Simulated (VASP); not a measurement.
# In2Se3 (P-1) in VASP: a series of runs, part 2 of 2

VASP 6.6.1. The steps go on from the part before.

## 3. Single point, PBEsol

This run uses another cell than the first one, of 25.92 Å³/atom, 1.005 times its volume.

INCAR reads:

```
SYSTEM = In2Se3
PREC = Accurate
ENCUT = 520
EDIFF = 1E-7
ISMEAR = 0
SIGMA = 0.01
LREAL = .False.
LASPH = .True.
NELM = 100
ALGO = Normal
ISIF = 2
LWAVE = .False.
LCHARG = .False.
GGA = PS
NBANDS = 30
```

KPOINTS reads:

```
Automatic mesh
0
Gamma
  10 10 4
  0 0 0
```

POSCAR reads:

```
In2Se3
1.0
    3.9452411449      0.0009430306     -0.0016244901
    1.9718440899      3.4171639729     -0.0032052700
    0.0122911951      0.0212569950      9.6144005513
In Se
2 3
Direct
    0.3333571679      0.3343069740      0.8076683769
    0.6666428321      0.6656930260      0.1923316231
    0.0000000000      0.0000000000      0.0000000000
    0.3333145939      0.3317604272      0.3315999743
    0.6666854061      0.6682395728      0.6684000257
```

Potentials or basis: VASP PAW PBE potentials, release 64 (In_d, Se).

Run with:

```
cat potpaw_PBE.64/In_d/POTCAR potpaw_PBE.64/Se/POTCAR > POTCAR
mpirun -np 1 vasp_std > vasp.out
```

OUTCAR:

```text
SYSTEM = In2Se3
   PREC = Accurate
   ENCUT = 520
   EDIFF = 1E-7
   ISMEAR = 0
   LREAL = .False.
   LASPH = .True.
   NELM = 100
   ISIF = 2
   GGA = PS

 ion  position               nearest neighbor table
   1  0.333  0.334  0.808-   5 2.64   5 2.64   5 2.64   3 2.93   3 2.93   3 2.93
   2  0.667  0.666  0.192-   4 2.64   4 2.64   4 2.64   3 2.93   3 2.93   3 2.93
   3  0.000  0.000  0.000-   2 2.93   1 2.93   2 2.93   1 2.93   1 2.93   2 2.93
   4  0.333  0.332  0.332-   2 2.64   2 2.64   2 2.64
   5  0.667  0.668  0.668-   1 2.64   1 2.64   1 2.64

  LATTYP: Found a base centered monoclinic cell.
 ALAT       =     3.9452742625
 B/A-ratio  =     1.7320291888
 C/A-ratio  =     2.4369489337
 COS(beta)  =    -0.0017415100

  Lattice vectors:

 A1 = (  -3.9452411449,  -0.0009430306,   0.0016244901)
 A2 = (   1.9733970550,  -3.4162209423,   0.0015807799)
 A3 = (   0.0122911951,   0.0212569950,   9.6144005513)

Analysis of symmetry for initial positions (statically):
=====================================================================
 Subroutine PRICEL returns:
[... 178 lines left out ...]
 E-fermi :   3.8381     XC(G=0):  -9.5990

 val. band max:        3.8368428870   @ k =   0.5000   0.0000   0.0000
 cond. band min:       3.8389196144   @ k =   0.5000   0.5000   0.0000
 fundamental gap:      0.0020767274
 Fermi energy:         3.8381493613

 k-point     1 :       0.0000    0.0000    0.0000
  band No.  band energies     occupation
      1     -10.1309      2.00000
      2     -10.1309      2.00000
      3     -10.1172      2.00000
      4     -10.1172      2.00000
      5     -10.1099      2.00000
      6     -10.1089      2.00000
[... 781 lines left out ...]
     29      10.9653      0.00000
     30      11.1866      0.00000

 [... further k-points ...]

------------------------ aborting loop because EDIFF is reached ----------------------------------------

  FORCE on cell =-STRESS in cart. coord.  units (eV):
  Direction    XX          YY          ZZ          XY          YZ          ZX
  --------------------------------------------------------------------------------------
  -------------------------------------------------------------------------------------
  Total        0.1083263      0.1043463      0.0446939      0.0010578     -0.0009031     -0.0002234
  in kB        1.3391890      1.2899863      0.5525310      0.0130767     -0.0111642     -0.0027620
  external PRESSURE =       1.0605688 kB  Pullay stress =       0.0000000 kB

 VOLUME and BASIS-vectors are now :
 -----------------------------------------------------------------------------
  energy-cutoff  :      520.00
  volume of cell :      129.60
      direct lattice vectors                 reciprocal lattice vectors
     3.945241145  0.000943031 -0.001624490     0.253504896 -0.146282747 -0.000000660
     1.971844090  3.417163973 -0.003205270    -0.000070226  0.292680248 -0.000647013
     0.012291195  0.021256995  9.614400551     0.000042810  0.000072858  0.104010429

 POSITION                                       TOTAL-FORCE (eV/Angst)
 -----------------------------------------------------------------------------------
      1.98430      1.15986      7.76363        -0.000345     -0.000428      0.005767
      3.94507      2.27950      1.84594         0.000345      0.000428     -0.005767
      0.00000      0.00000      0.00000         0.000000     -0.000000      0.000000
      1.97326      1.14104      3.18653        -0.000184     -0.000196      0.021115
      3.95611      2.29832      6.42304         0.000184      0.000196     -0.021115
 -----------------------------------------------------------------------------------
    total drift:                                0.000000     -0.000000      0.000000

  FREE ENERGIE OF THE ION-ELECTRON SYSTEM (eV)
  ---------------------------------------------------
  free  energy   TOTEN  =       -19.8863292146 eV

  energy  without entropy=      -19.8862151881  energy(sigma->0) =      -19.88627220
```

OSZICAR:

```text
N       E                     dE             d eps       ncg     rms          rms(c)
DAV:   1     0.392513362046E+03    0.39251E+03   -0.19989E+04 12240   0.162E+03
DAV:   2     0.296404178941E+02   -0.36287E+03   -0.34946E+03 12386   0.403E+02
DAV:   3    -0.182996142426E+02   -0.47940E+02   -0.46452E+02 15818   0.149E+02
DAV:   4    -0.205141840120E+02   -0.22146E+01   -0.22074E+01 14846   0.317E+01
DAV:   5    -0.205854651724E+02   -0.71281E-01   -0.71268E-01 17392   0.614E+00    0.737E+00
DAV:   6    -0.199342305222E+02    0.65123E+00   -0.11332E+00 17536   0.210E+01    0.431E+00
DAV:   7    -0.198910489757E+02    0.43182E-01   -0.53133E-01 18760   0.602E+00    0.116E+00
DAV:   8    -0.198862921763E+02    0.47568E-02   -0.60396E-02 18828   0.289E+00    0.693E-01
DAV:   9    -0.198862336098E+02    0.58567E-04   -0.53354E-03 16538   0.543E-01    0.145E-01
DAV:  10    -0.198862991013E+02   -0.65492E-04   -0.49211E-04 19050   0.185E-01    0.754E-02
DAV:  11    -0.198863249098E+02   -0.25808E-04   -0.13198E-04 18766   0.105E-01    0.136E-02
DAV:  12    -0.198863259027E+02   -0.99293E-06   -0.18062E-05 18902   0.432E-02    0.803E-03
DAV:  13    -0.198863287033E+02   -0.28006E-05   -0.57972E-06 15218   0.205E-02    0.355E-03
DAV:  14    -0.198863290690E+02   -0.36574E-06   -0.68602E-07 15112   0.709E-03    0.113E-03
DAV:  15    -0.198863291915E+02   -0.12253E-06   -0.17970E-07 11308   0.244E-03    0.678E-04
DAV:  16    -0.198863292146E+02   -0.23003E-07   -0.47951E-08  9484   0.193E-03
   1 F= -.19886329E+02 E0= -.19886272E+02  d E =-.114026E-03
```

stdout:

```text
POSCAR found type information on POSCAR InSe
 POSCAR found :  2 types and       5 ions
 scaLAPACK will be used
 -----------------------------------------------------------------------------
|                                                                             |
|                                                                             |
|     You enforced a specific xc type in the INCAR file but a different       |
|     I HOPE YOU KNOW WHAT YOU ARE DOING!                                     |
|                                                                             |
 -----------------------------------------------------------------------------

 LDA part: xc-table for (Slater+PW92), standard interpolation
 POSCAR, INCAR and KPOINTS ok, starting setup
 FFT: planning ... GRIDC
 FFT: planning ... GRID_SOFT
 FFT: planning ... GRID
 WAVECAR not read
 entering main loop
```

It took 9.8 min on 1 thread of Intel Xeon Platinum 8488C (Sapphire Rapids), shared host; peak memory 0.74 GiB.

Results:

```
Free energy            : -19.8863 eV
Pressure               : 0.1 GPa
Largest force          : 0.021 eV/Å
Band gap on the k mesh : zero (filled and empty bands touch)
```

Forces in eV/Å, atoms in the order of the input:
```
In   0.000  0.000  0.006
In   0.000  0.000 -0.006
Se   0.000  0.000  0.000
Se   0.000  0.000  0.021
Se   0.000  0.000 -0.021
```

Caveat: the PAW data sets were made with another functional, which shifts forces and pressure a little; spin-orbit coupling is left out, which moves the levels of the heavy elements.

## 4. Single point, PBEsol

This run uses another cell than the first one, of 27.01 Å³/atom, 1.048 times its volume.

INCAR reads:

```
SYSTEM = In2Se3
ALGO = Normal ; EDIFF = 1E-6
ENCUT = 520 ; GGA = PS
ISIF = 2 ; ISMEAR = 0
LASPH = .TRUE. ; LCHARG = .FALSE.
LREAL = .FALSE. ; LWAVE = .FALSE.
NBANDS = 30 ; NELM = 100
PREC = Accurate ; SIGMA = 0.1
```

KPOINTS reads:

```
k-points
0
G
  6 6 2
  0 0 0
```

POSCAR reads:

```
In2Se3
1.0
    3.9754087609      0.0000000000      0.0000000000
    1.9860987340      3.4440312671      0.0000000000
    0.0164400351      0.0283337680      9.8640783640
In Se
2 3
Direct
    0.3331519400      0.3341687700      0.8103707000
    0.6668480600      0.6658312300      0.1896293000
    0.0000000000      0.0000000000      0.0000000000
    0.3334388000      0.3311843100      0.3236547200
    0.6665612000      0.6688156900      0.6763452800
```

Run with:

```
cat potpaw_PBE.64/In_d/POTCAR potpaw_PBE.64/Se/POTCAR > POTCAR
mpirun -np 1 vasp_std > vasp.out
```

Run time: 2.2 min. Hardware: 1 thread of Intel Xeon Platinum 8488C (Sapphire Rapids), shared host; peak memory 0.33 GiB.

The run converged. Its results:

```yaml
Free_energy: -19.8561 eV
Pressure: -0.9 GPa
Largest_force: 0.136 eV/Å
Band_gap_on_the_k_mesh: 0.14 eV, indirect (least direct gap 0.51 eV)
```

Forces on the atoms (eV/Å):
```
In   0.003  0.003  0.135
In  -0.003 -0.003 -0.135
Se   0.000  0.000  0.000
Se   0.001  0.002  0.024
Se  -0.001 -0.002 -0.024
```

Stress tensor (GPa, compression positive):
```
-0.92  0.01  0.00
 0.01 -0.92  0.00
 0.00  0.00 -0.81
```

Levels at points of the mesh, in eV from the valence-band top:
```csv
k point,band 18,band 19,band 20,band 21,band 22,band 23,band 24,band 25,band 26,band 27
"(0.00, 0.00, 0.00)",-0.37,-0.36,-0.16,-0.16,-0.16,0.92,2.84,3.10,5.03,5.04
"(0.50, 0.00, 0.00)",-2.00,-1.73,-1.31,-0.64,-0.37,0.14,2.84,3.92,5.20,5.54
"(0.00, 0.50, 0.00)",-2.00,-1.73,-1.31,-0.64,-0.37,0.14,2.84,3.92,5.20,5.54
"(0.50, 0.50, 0.00)",-2.00,-1.72,-1.31,-0.65,-0.37,0.14,2.83,3.92,5.20,5.54
"(0.00, 0.00, 0.50)",-0.54,-0.28,-0.28,-0.22,-0.22,1.98,2.46,3.03,4.98,4.98
"(0.50, 0.00, 0.50)",-2.16,-2.07,-1.44,-0.26,-0.16,0.54,2.43,3.51,5.54,5.68
"(0.00, 0.50, 0.50)",-2.15,-2.07,-1.44,-0.26,-0.17,0.54,2.43,3.52,5.54,5.68
"(0.50, 0.50, 0.50)",-2.16,-2.08,-1.44,-0.26,-0.16,0.53,2.42,3.51,5.53,5.67
```

Caveat: the PAW data sets were made with another functional, which shifts forces and pressure a little; spin-orbit coupling is left out, which moves the levels of the heavy elements.

## 5. The runs side by side

| cell | k mesh | smearing | gap on the mesh (eV) | pressure (GPa) | largest force (eV/Å) |
| --- | --- | --- | --- | --- | --- |
| a = 3.947, b = 3.947, c = 9.556 Å, angles 89.9, 90.0, 60.0°, 5 atoms | 10 × 10 × 4 | gaussian 0.1 eV | none | 0.1 | 0.01 |
| a = 3.945, b = 3.945, c = 9.614 Å, angles 89.9, 90.0, 60.0°, 5 atoms | 10 × 10 × 4 | gaussian 0.01 eV | none | 0.1 | 0.02 |
| a = 3.975, b = 3.976, c = 9.864 Å, angles 89.8, 89.9, 60.0°, 5 atoms | 6 × 6 × 2 | gaussian 0.1 eV | 0.14 | -0.9 | 0.14 |

Alike in all rows: task single point; level PBEsol; potentials or basis VASP PAW PBE potentials, release 64 (In_d, Se); no spin polarisation; cutoff (eV) 520.

Caveats: the PAW data sets were made with another functional, which shifts forces and pressure a little; spin-orbit coupling is left out, which moves the levels of the heavy elements.

Total energies depend on the potentials used, so only differences within one code and one set of settings carry meaning.
